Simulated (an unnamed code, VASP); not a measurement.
Rb: VASP beside the unnamed code

The input INCAR:

```
SYSTEM = Rb
  PREC = Accurate
  ENCUT = 600
  EDIFF = 1E-7
  ISMEAR = 0
  SIGMA = 0.1
  LREAL = .FALSE.
  LASPH = .TRUE.
  NELM = 60
  ALGO = Normal
  ISIF = 3
  LWAVE = .FALSE.
  LCHARG = .FALSE.
  GGA = PS
  IVDW = 12
  IBRION = 2
  NSW = 80
  EDIFFG = -0.01
```

The input KPOINTS:

```
Automatic mesh
0
G
  5 5 5
  0 0 0
```

File POSCAR:

```
Rb
1.0
    4.9915730000      0.0000000000      0.0000000000
   -2.0035305509      4.5718340243      0.0000000000
   -1.4940214929     -2.2859174227      4.1783109422
Rb
1
Direct
    0.0000000000      0.0000000000      0.0000000000
```

Input for the unnamed code:

```yaml
crystal:
  lattice:
    - [4.991573, 0.0, 0.0]
    - [-2.0035305509289056, 4.5718340243083535, 0.0]
    - [-1.4940214928724684, -2.285917422721258, 4.178310942194647]
  atoms:
    - { symbol: Rb, position: [0.0, 0.0, 0.0] }
accuracy: medium
basis:
  ecutwfc: 530.622031796766
kpoints:
  mp_grid:
    grid: [5, 5, 5]
    shift: [0.0, 0.0, 0.0]
hamiltonian:
  xc: pbesol
  dispersion: d3bj
scf:
  max_iter: 100
  convergence:
    dr2_threshold: 1.0e-08
  mixing:
    algorithm: msr1
    beta: 0.1
  occupations:
    method: gaussian
relax:
  cell: {}
```

Alike in both runs: task relaxation of cell and atoms; functional PBEsol; dispersion D3(BJ); k mesh 5 × 5 × 5; no spin polarisation.

|  | VASP | unnamed code |
| --- | --- | --- |
| version | VASP 6.6.1 | unnamed code |
| potentials or method | VASP PAW PBE potentials, release 64 (Rb_sv), cutoff 600 eV | plane waves, PAW |
| occupations | gaussian, width 0.1 eV | gaussian |
| valence electrons in the cell | 9 | 9 |

|  | VASP | unnamed code | unnamed code less VASP |
| --- | --- | --- | --- |
| relaxed volume (Å³/atom) | 78.62 | 78.95 | +0.329 |
| relaxed cell length with the largest relative difference (Å) | 4.684 | 4.690 | +0.0061 |

VASP's potentials were made for PBE, not for PBEsol. The unnamed code's warnings: stress scf threshold loose.

Noted on VASP's run: the volume moved by over 15 %.
